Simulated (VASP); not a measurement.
**SiGe: single point with PBEsol**

SiGe:

```xyz
4
Lattice="3.9050 0.0000 0.0000 -1.9525 3.3818 0.0000 0.0000 0.0000 6.4500" Properties=species:S:1:pos:R:3 pbc="T T T"
Ge    0.0000    2.2546   -0.0267
Ge    0.0000    2.2546    2.4390
Si    1.9525    1.1273    3.2489
Si    1.9525    1.1273    5.6134
```

* Program: VASP 6.6.1
* Task: single point
* Functional: PBEsol
* Potentials or basis: VASP PAW PBE potentials, release 64 (Ge_d, Si)
* Cutoff: 500 eV
* k mesh: 12 × 12 × 6
* Occupations: gaussian, width 0.02 eV
* Spin: no spin polarisation
* Dipole correction: no
* Further INCAR settings: ALGO = Normal; EDIFF = 1e-06; NBANDS = 26

* Pressure: -0.2 GPa
* Largest force: 0.011 eV/Å
* Band gap on the k mesh: 0.28 eV (least direct gap 0.47 eV)

Forces in eV/Å, atoms in the order of the input:
```
Ge   0.000  0.000  0.000
Ge   0.000  0.000  0.000
Si   0.000  0.000 -0.011
Si   0.000  0.000  0.011
```

Levels at points of the mesh, in eV from the valence-band top:
| k point | band 15 | band 16 | band 17 | band 18 | band 19 | band 20 | band 21 | band 22 |
| --- | --- | --- | --- | --- | --- | --- | --- | --- |
| (0.00, 0.00, 0.00) | -1.59 | -0.40 | 0.00 | 0.00 | 0.47 | 1.47 | 2.00 | 2.00 |
| (0.50, 0.00, 0.00) | -4.76 | -3.17 | -3.03 | -1.53 | 0.33 | 1.99 | 3.19 | 3.28 |
| (0.00, 0.00, 0.50) | -1.00 | -1.00 | -0.93 | -0.93 | 1.14 | 1.23 | 2.85 | 2.85 |
| (0.50, 0.00, 0.50) | -2.79 | -2.55 | -2.48 | -2.40 | 0.28 | 0.93 | 1.65 | 1.92 |

Run time: 110 s on 1 thread of Intel Xeon 8481C, on a shared host, peak memory 0.27 GiB.

Caveat: semilocal functionals underestimate gaps, and a narrow one can read as zero; the PAW data sets were made with another functional, which shifts forces and pressure a little. A k mesh can miss the band edges.
